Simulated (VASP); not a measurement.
Here is a VASP 6.6.1 calculation.

The input INCAR:

```
ALGO = Normal ; EDIFF = 1E-8
ENCUT = 520 ; GGA = PE
GGA_COMPAT = F ; ISIF = 2
ISMEAR = -1 ; LASPH = T
LCHARG = F ; LEFG = T
LREAL = F ; LWAVE = F
NBANDS = 11 ; NELM = 120
PREC = Accurate ; SIGMA = 0.05
```

KPOINTS

```
k-points
0
Gamma
  13 13 13
```

Contents of POSCAR:

```
C
1.0
    0.0000000000      1.8034907658      1.8034907658
    1.8034907658      0.0000000000      1.8034907658
    1.8034907658      1.8034907658      0.0000000000
C
2
Direct
    0.0000000000      0.0000000000      0.0000000000
    0.2500000000      0.2500000000      0.2500000000
```

Potentials or basis: VASP PAW PBE potentials, release 64 (C).

The run is started by

```bash
$ cat potpaw_PBE.64/C/POTCAR > POTCAR
$ mpirun -np 1 vasp_std > vasp.out
```

Estimate the band gap on the k mesh.

4.07 eV (least direct gap 5.50 eV).

Estimate the pressure.

-11.6 GPa.

Caveat: the cell stands under tension; an odd mesh through Γ misses points on the zone boundary, where band edges can lie.

Timing: the VASP run behind this (2 atoms in its input) took 12 s (wall time) on one MPI rank of AMD EPYC (Zen 4). The host was shared with other jobs.
